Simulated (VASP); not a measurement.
# TaAs3 (Pm-3m) in VASP: further runs, part 2 of 2

VASP 6.6.1. The steps go on from the part before.

### Step 3. Single point, PBE

This run uses another cell than the first one, of 19.32 Å³/atom.

INCAR

```
  ALGO = Normal
  EDIFF = 1E-6
  ENCUT = 500
  GGA = PE
  GGA_COMPAT = False
  ISIF = 2
  ISMEAR = 0
  LASPH = True
  LCHARG = True
  LELF = True
  LREAL = False
  LVHAR = True
  LWAVE = False
  NBANDS = 21
  NELM = 120
  PREC = Accurate
  SIGMA = 0.1
```

KPOINTS

```
k-points
0
Gamma
  4 4 4
```

POSCAR

```
TaAs3
1.0
    4.2595802583      0.0000000000      0.0000000000
    0.0000000000      4.2595802583      0.0000000000
    0.0000000000      0.0000000000      4.2595802583
Ta As
1 3
Direct
    0.0000000000      0.0000000000      0.0000000000
    0.0000000000      0.5000000000      0.5000000000
    0.5000000000      0.0000000000      0.5000000000
    0.5000000000      0.5000000000      0.0000000000
```

Potentials or basis: VASP PAW PBE potentials, release 64 (Ta_pv, As).

Command:

```console
$ cat potpaw_PBE.64/Ta_pv/POTCAR potpaw_PBE.64/As/POTCAR > POTCAR
$ mpirun -np 1 vasp_std > vasp.out
```

Wall time 34 s (1 thread of Intel Xeon 8481C, shared host); peak memory 0.18 GiB.

The run converged. Its results:

- Free energy: -23.8186 eV
- Pressure: -5.7 GPa
- Band gap on the k mesh: zero (bands 13 and 14 overlap by 1.09 eV)

Levels at points of the mesh, in eV from the Fermi level:
| k point | band 9 | band 10 | band 11 | band 12 | band 13 | band 14 | band 15 | band 16 | band 17 | band 18 |
| --- | --- | --- | --- | --- | --- | --- | --- | --- | --- | --- |
| (0.00, 0.00, 0.00) | -4.94 | -0.41 | -0.41 | -0.41 | -0.35 | -0.20 | -0.20 | 0.12 | 0.12 | 0.12 |
| (0.50, 0.00, 0.00) | -3.84 | -2.90 | -2.14 | -2.14 | -1.03 | -0.21 | 0.63 | 0.83 | 0.83 | 4.23 |
| (0.50, 0.50, 0.00) | -3.46 | -3.09 | -1.83 | -1.65 | -1.65 | -0.03 | 0.08 | 1.10 | 3.53 | 3.91 |
| (0.50, 0.50, 0.50) | -5.59 | -5.59 | -1.45 | 0.71 | 0.71 | 1.20 | 1.20 | 1.20 | 3.62 | 3.62 |

Caveat: the k points lie up to 0.37 Å⁻¹ apart, too coarse for converged energies and pressures of a metal; spin-orbit coupling is left out, which moves the levels of the heavy elements.

### Step 4. Relaxation of cell and atoms, PBE

This run uses another cell than the first one, of 19.32 Å³/atom.

INCAR

```
SYSTEM = TaAs3
  ALGO = Normal
  EDIFF = 1E-7
  EDIFFG = -0.04
  ENCUT = 500
  GGA = PE
  GGA_COMPAT = .FALSE.
  IBRION = 2
  ISIF = 3
  ISMEAR = 0
  LASPH = .TRUE.
  LCHARG = .FALSE.
  LREAL = .FALSE.
  LWAVE = .FALSE.
  NELM = 120
  NELMIN = 4
  NSW = 90
  PREC = Accurate
  SIGMA = 0.1
```

KPOINTS

```
k-points
0
G
  4 4 4
  0 0 0
```

POSCAR is that of step 3.

Potentials or basis: VASP PAW PBE potentials, release 64 (Ta_pv, As).

Command:

```console
$ cat potpaw_PBE.64/Ta_pv/POTCAR potpaw_PBE.64/As/POTCAR > POTCAR
$ mpirun -np 1 vasp_std > vasp.out
```

OUTCAR:

```text
SYSTEM = TaAs3
   EDIFF = 1E-7
   EDIFFG = -0.04
   ENCUT = 500
   GGA = PE
   IBRION = 2
   ISIF = 3
   ISMEAR = 0
   LASPH = .TRUE.
   LREAL = .FALSE.
   NELM = 120
   NELMIN = 4
   NSW = 90
   PREC = Accurate

 ion  position               nearest neighbor table
   1  0.000  0.000  0.000-   2 3.01   3 3.01   4 3.01   2 3.01   3 3.01   2 3.01   4 3.01   2 3.01
                             3 3.01   4 3.01   3 3.01   4 3.01
   2  0.000  0.500  0.500-   1 3.01   1 3.01   1 3.01   1 3.01
   3  0.500  0.000  0.500-   1 3.01   1 3.01   1 3.01   1 3.01
   4  0.500  0.500  0.000-   1 3.01   1 3.01   1 3.01   1 3.01

  LATTYP: Found a simple cubic cell.
 ALAT       =     4.2595802583

  Lattice vectors:

[... 174 lines left out ...]
  Direction    XX          YY          ZZ          XY          YZ          ZX
  --------------------------------------------------------------------------------------
  -------------------------------------------------------------------------------------
  Total       -2.7428245     -2.7428245     -2.7428245      0.0000000      0.0000000      0.0000000
  in kB      -56.8601748    -56.8601748    -56.8601748      0.0000000      0.0000000      0.0000000
  external PRESSURE =     -56.8601748 kB  Pullay stress =       0.0000000 kB
[... 63 lines left out ...]
--------------------------------------- Ionic step        3  -------------------------------------------

 number of electron      25.9999996 magnetization

 Free energy of the ion-electron system (eV)
  ---------------------------------------------------
  ext. energy  EPLUGINS =         0.00000000
  ---------------------------------------------------
  free energy    TOTEN  =       -23.90166799 eV

  energy without entropy =      -23.87253350  energy(sigma->0) =      -23.88710075

 E-fermi :   7.1802     XC(G=0): -11.3724

 val. band max:        7.1522635244   @ k =   0.5000   0.2500   0.2500
 cond. band min:       7.1902890139   @ k =   0.2500   0.2500   0.2500
 fundamental gap:      0.0380254896
 Fermi energy:         7.1801950157

 k-point     1 :       0.0000    0.0000    0.0000
  band No.  band energies     occupation
      1     -28.2896      2.00000
      2     -28.2896      2.00000
      3     -28.2896      2.00000
      4      -7.8640      2.00000
      5      -2.1150      2.00000
      6      -2.1150      2.00000
[... 220 lines left out ...]
  FREE ENERGIE OF THE ION-ELECTRON SYSTEM (eV)
  ---------------------------------------------------
  free  energy   TOTEN  =       -23.9016679940 eV

  energy  without entropy=      -23.8725335041  energy(sigma->0) =      -23.88710075

 reached required accuracy - stopping structural energy minimisation
```

CONTCAR:

```text
TaAs3
   1.00000000000000
     4.1767973457309475    0.0000000000000000    0.0000000000000000
     0.0000000000000000    4.1767973457309475    0.0000000000000000
     0.0000000000000000    0.0000000000000000    4.1767973457309475
  Ta              As
     1     3
Direct
     0.0000000000000000    0.0000000000000000    0.0000000000000000
     0.0000000000000000    0.5000000000000000    0.5000000000000000
     0.5000000000000000    0.0000000000000000    0.5000000000000000
     0.5000000000000000    0.5000000000000000    0.0000000000000000

  0.00000000E+00  0.00000000E+00  0.00000000E+00
  0.00000000E+00  0.00000000E+00  0.00000000E+00
  0.00000000E+00  0.00000000E+00  0.00000000E+00
  0.00000000E+00  0.00000000E+00  0.00000000E+00
```

Run time: 46 s. Hardware: 1 thread of AMD EPYC (Zen 4), shared host; peak memory 0.16 GiB.

What came out:

```yaml
Free_energy: -23.9017 eV
Relaxed_volume: 18.22 Å³/atom
Relaxed_cell: a = 4.177 Å, b = 4.177 Å, c = 4.177 Å, α = 90.00°, β = 90.00°, γ = 90.00°
Space_group_after_relaxing_to_0.1_Å: Pm-3m (No. 221)
Energy_gained_by_relaxing: 20.8 meV/atom
Ionic_steps: 3
Pressure_after_relaxing: 0.0 GPa
Band_gap_on_the_k_mesh: zero (bands 13 and 14 overlap by 1.16 eV)
```

The path:
| step | energy change (eV) | largest force (eV/Å) | pressure (GPa) | volume (Å³) |
| --- | --- | --- | --- | --- |
| 1 | 0.0000 | 0.0000 | -5.69 | 77.29 |
| 2 | -0.0379 | 0.0000 | 5.04 | 69.87 |
| 3 | -0.0831 | 0.0000 | -0.02 | 72.87 |

Final structure:
```xyz
4
Lattice="4.1768 0.0000 0.0000 0.0000 4.1768 0.0000 0.0000 0.0000 4.1768" Properties=species:S:1:pos:R:3 pbc="T T T"
Ta    0.0000    0.0000    0.0000
As    0.0000    2.0884    2.0884
As    2.0884    0.0000    2.0884
As    2.0884    2.0884    0.0000
```

Levels at points of the mesh, in eV from the Fermi level:
```csv
k point,band 10,band 11,band 12,band 13,band 14,band 15,band 16,band 17
"(0.00, 0.00, 0.00)",-0.50,-0.50,-0.50,-0.37,-0.17,-0.17,0.11,0.11
"(0.50, 0.00, 0.00)",-2.82,-2.29,-2.29,-1.14,-0.28,0.69,0.87,0.87
"(0.50, 0.50, 0.00)",-3.19,-2.01,-1.65,-1.65,-0.04,0.08,1.23,3.77
"(0.50, 0.50, 0.50)",-5.92,-1.47,0.75,0.75,1.37,1.37,1.37,3.90
```

Caveat: the k points lie up to 0.38 Å⁻¹ apart in the final cell, too coarse for converged energies and pressures of a metal; the highest band is partly filled, so the run has too few bands; spin-orbit coupling is left out, which moves the levels of the heavy elements.

### Step 5. The runs side by side

```csv
task,cell,k mesh,gap on the mesh (eV),pressure (GPa)
single point,"a = 5.002 Å, 4 atoms, atomic positions A",10 × 10 × 10,none,0.1
single point,"a = 4.260 Å, 4 atoms, atomic positions B",4 × 4 × 4,none,-5.7
relaxation of cell and atoms,"relaxed from a = 4.260 Å, 4 atoms, atomic positions B",4 × 4 × 4,none,0.0
```

Alike in all rows: level PBE; potentials or basis VASP PAW PBE potentials, release 64 (Ta_pv, As); no spin polarisation; cutoff (eV) 500; smearing gaussian 0.1 eV.

Caveats: some runs use coarse meshes; spin-orbit coupling is left out, which moves the levels of the heavy elements; the highest band is partly filled, so the run has too few bands (at least some runs).

Total energies depend on the potentials used, so only differences within one code and one set of settings carry meaning.

The gap in the log of VASP goes by the Fermi energy; the results here count the filled bands.